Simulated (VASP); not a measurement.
# Ru (I4_1/amd) in VASP: relaxation of cell and atoms with LDA

Aim: the relaxation of cell and atoms of Ru with LDA.

All numbers are computed with VASP 6.6.1; they aren't measurements. Logs are shortened: lines on timing, memory, paths and dates and some standing lists are left out, and cuts for length are marked.

### Step 1. The cell of the first run

It takes space group I4_1/amd (No. 141, tetragonal). Conventional cell: a = 4.134 Å, b = 4.134 Å, c = 2.273 Å, α = 90.00°, β = 90.00°, γ = 90.00°. Ru (site symmetry -4m2) has 10 Ru at 2.14 to 2.68 Å within 2.8 Å.

### Step 2. Relaxation of cell and atoms, LDA, target pressure 250 GPa, at which the enthalpy is minimised

Contents of INCAR:

```
SYSTEM = Ru
PREC = Accurate
ENCUT = 600
EDIFF = 1E-6
ISMEAR = -1
SIGMA = 0.1
LREAL = .FALSE.
LASPH = .TRUE.
NELM = 60
ALGO = Normal
ISIF = 3
LWAVE = .FALSE.
LCHARG = .FALSE.
IBRION = 2
NSW = 60
EDIFFG = -0.005
PSTRESS = 2500.0
```

Contents of KPOINTS:

```
regular mesh
0
G
  19 19 19
  0 0 0
```

Contents of POSCAR:

```
Ru
1.0
   -2.0668151962      2.0668151962      1.1367483579
    2.0668151962     -2.0668151962      1.1367483579
    2.0668151962      2.0668151962     -1.1367483579
Ru
2
Direct
   -0.3750000000     -0.1250000000     -0.2500000000
    0.3750000000      0.1250000000      0.2500000000
```

Potentials or basis: VASP PAW LDA potentials, release 64 (Ru_pv).

Run with:

```console
$ cat potpaw_LDA.64/Ru_pv/POTCAR > POTCAR
$ mpirun -np 1 vasp_std > vasp.out
```

OUTCAR:

```text
SYSTEM = Ru
   PREC = Accurate
   ENCUT = 600
   EDIFF = 1E-6
   ISMEAR = -1
   LREAL = .FALSE.
   LASPH = .TRUE.
   NELM = 60
   ISIF = 3
   IBRION = 2
   NSW = 60
   EDIFFG = -0.005
   PSTRESS = 2500.0

 ion  position               nearest neighbor table
   1  0.625  0.875  0.750-   2 2.14   2 2.14   2 2.14   2 2.14   2 2.68   2 2.68   2 2.68   2 2.68

   2  0.375  0.125  0.250-   1 2.14   1 2.14   1 2.14   1 2.14   1 2.68   1 2.68   1 2.68   1 2.68

  LATTYP: Found a body centered tetragonal cell.
 ALAT       =     4.1336303924
 C/A-ratio  =     0.5500000000

  Lattice vectors:

 A1 = (  -2.0668151962,   2.0668151962,   1.1367483579)
 A2 = (   2.0668151962,  -2.0668151962,   1.1367483579)
 A3 = (   2.0668151962,   2.0668151962,  -1.1367483579)

Analysis of symmetry for initial positions (statically):
=====================================================================
 Subroutine PRICEL returns:
 Original cell was already a primitive cell.

 Routine SETGRP: Setting up the symmetry group for a
 body centered tetragonal supercell.

 Subroutine GETGRP returns: Found 16 space group operations
 (whereof  4 operations were pure point group operations)
 out of a pool of 16 trial point group operations.

The static configuration has the point symmetry C_2h.
 The point group associated with its full space group is D_4h.

Analysis of symmetry for dynamics (positions and initial velocities):
=====================================================================
 Subroutine PRICEL returns:
 Original cell was already a primitive cell.

 Routine SETGRP: Setting up the symmetry group for a
 body centered tetragonal supercell.

 Subroutine GETGRP returns: Found 16 space group operations
 (whereof  4 operations were pure point group operations)
 out of a pool of 16 trial point group operations.

The dynamic configuration has the point symmetry C_2h.
 The point group associated with its full space group is D_4h.

 Subroutine INISYM returns: Found 16 space group operations
 (whereof  4 operations are pure point group operations),
 and found     1 'primitive' translations

----------------------------------------------------------------------------------------

                                     Primitive cell

  volume of cell :      19.4235

  direct lattice vectors                    reciprocal lattice vectors
[... 104 lines left out ...]
   IALGO  =     38    algorithm
   IMIX   =      4    mixing-type and parameters
     AMIX     =   0.40;   BMIX     =  1.00
     AMIX_MAG =   1.60;   BMIX_MAG =  1.00
  volume/ion in A,a.u.               =       9.71        65.54
  Fermi-wavevector in a.u.,A,eV,Ry     =   1.849347  3.494758 46.533050  3.420083
  Thomas-Fermi vector in A             =   2.899767
   LORBIT       =      0    0 simple, 1 ext, 2 COOP (PROOUT), +10 PAW based schemes
   GGA     = CA    functional components
   LHFCALC =     F    Hartree Fock is set to
   AEXX    =    0.0000 exact exchange contribution
   IVDW    =     0    specifies the selected vdW correction
   LEPSILON=     F    determine dielectric tensor
   LRPA    =     F    only Hartree local field effects (RPA)
 conjugate gradient relaxation of ions
 non-spin polarized calculation
  energy-cutoff  :      600.00
  volume of cell :       19.42
 maximum number of plane-waves:       665
 NGX is ok and might be reduce to    28

--------------------------------------- Ionic step        1  -------------------------------------------

 number of electron      28.0000002 magnetization

 Free energy of the ion-electron system (eV)
  ---------------------------------------------------
  ext. energy  EPLUGINS =         0.00000000
  ---------------------------------------------------
  free energy    TOTEN  =       -13.19116249 eV

  energy without entropy =      -13.11564304  energy(sigma->0) =      -13.15340276

------------------------ aborting loop because EDIFF is reached ----------------------------------------

  FORCE on cell =-STRESS in cart. coord.  units (eV):
  Direction    XX          YY          ZZ          XY          YZ          ZX
  --------------------------------------------------------------------------------------
  -------------------------------------------------------------------------------------
  Total       36.6255008     36.6255008     33.8850210      0.0000000     -0.0000000     -0.0000000
  in kB     3021.1099794   3021.1099794   2795.0573491      0.0000000     -0.0000000     -0.0000000
  external PRESSURE =     445.7591026 kB  Pullay stress =    2500.0000000 kB
[... 97 lines left out ...]
  energy  without entropy=      -14.5452298259  energy(sigma->0) =      -14.58428495

  enthalpy is  TOTEN    =        17.0224746335 eV   P V=       31.6458147080

[... ionic steps 4 to 10 ...]

--------------------------------------- Ionic step       11  -------------------------------------------

 number of electron      27.9999996 magnetization

------------------------ aborting loop because EDIFF is reached ----------------------------------------
[... 71 lines left out ...]
--------------------------------------- Ionic step       13  -------------------------------------------

 number of electron      27.9999996 magnetization

 Free energy of the ion-electron system (eV)
  ---------------------------------------------------
  ext. energy  EPLUGINS =         0.00000000
  ---------------------------------------------------
  free energy    TOTEN  =       -14.32499075 eV

  energy without entropy =      -14.25154719  energy(sigma->0) =      -14.28826897

 E-fermi :  19.3699     XC(G=0): -16.1918

 val. band max:       19.3677640890   @ k =  -0.2105   0.3158   0.1053
 cond. band min:      19.3701024140   @ k =  -0.1053   0.2632   0.0526
 fundamental gap:      0.0023383250
 Fermi energy:        19.3698748208

 k-point     1 :       0.0000    0.0000    0.0000
  band No.  band energies     occupation
      1     -25.8664      2.00000
      2     -25.8664      2.00000
      3     -23.0667      2.00000
      4     -23.0302      2.00000
      5     -22.9161      2.00000
      6     -22.9161      2.00000
[... 481 lines left out ...]
      5     -23.2850      2.00000
      6     -22.8487      2.00000
[... 10 lines left out ...]
     17      23.5726      0.00000
     18      29.4672      0.00000

 [... further k-points ...]

------------------------ aborting loop because EDIFF is reached ----------------------------------------

  FORCE on cell =-STRESS in cart. coord.  units (eV):
  Direction    XX          YY          ZZ          XY          YZ          ZX
  --------------------------------------------------------------------------------------
  -------------------------------------------------------------------------------------
  Total       31.3415642     31.3415642     31.3271022      0.0000000     -0.0000000      0.0000000
  in kB     2500.6359963   2500.6359963   2499.4821276      0.0000000     -0.0000000      0.0000000
  external PRESSURE =       0.2513734 kB  Pullay stress =    2500.0000000 kB
[... 21 lines left out ...]
  energy  without entropy=      -14.2515471881  energy(sigma->0) =      -14.28826897

  enthalpy is  TOTEN    =        17.0086022056 eV   P V=       31.3335929512

 reached required accuracy - stopping structural energy minimisation
```

CONTCAR:

```text
Ru
   1.00000000000000
    -2.1046850809812043    2.1046850809812039    1.1333042946277700
     2.1046850809812043   -2.1046850809812039    1.1333042946277700
     2.1046850809812043    2.1046850809812039   -1.1333042946277700
  Ru
     2
Direct
     0.6250000000000000    0.8750000000000000    0.7500000000000000
     0.3750000000000000    0.1250000000000000    0.2500000000000000

  0.00000000E+00  0.00000000E+00  0.00000000E+00
  0.00000000E+00  0.00000000E+00  0.00000000E+00
```

It took 24 min on 1 thread of Intel Xeon 8259CL, shared host; peak memory 0.33 GiB.

What came out:

```yaml
Free_energy: -14.3250 eV
Relaxed_volume: 10.04 Å³/atom
Relaxed_cell: a = 3.185 Å, b = 3.185 Å, c = 3.185 Å, α = 97.27°, β = 97.27°, γ = 138.31°
Space_group_after_relaxing_to_0.1_Å: I4_1/amd (No. 141)
Energy_change_on_relaxing_the_run_minimises_the_enthalpy: -566.9 meV/atom
Ionic_steps: 13
Pressure_after_relaxing: 250.0 GPa
Band_gap_on_the_k_mesh: zero (bands 14 and 15 overlap by 2.94 eV)
```

The path:
```
step  energy change (eV)  largest force (eV/Å)  pressure (GPa)  volume (Å³)
   1              0.0000                0.0000          294.58        19.42
   2             -6.0851                0.0000           12.88        28.02
   3             -1.4322                0.0000          238.69        20.28
   4             -1.1908                0.0000          248.25        20.12
   5             -1.1687                0.0000          249.09        20.11
   6             -1.0163                0.0000          253.82        20.01
   7             -1.1122                0.0000          250.91        20.07
   8             -1.1108                0.0000          250.92        20.07
   9             -1.2954                0.0000          243.64        20.19
  10             -1.1339                0.0000          250.01        20.08
  11             -1.1334                0.0000          250.01        20.08
  12             -1.1324                0.0000          250.02        20.08
  13             -1.1338                0.0000          250.03        20.08
```

Final structure:
```
CELL_PARAMETERS angstrom
-2.10469 2.10469 1.13330
2.10469 -2.10469 1.13330
2.10469 2.10469 -1.13330
ATOMIC_POSITIONS crystal
Ru 0.62500 0.87500 0.75000
Ru 0.37500 0.12500 0.25000
```

Caveat: the cell is relaxed towards a set pressure, so the run minimises the enthalpy, not the energy.
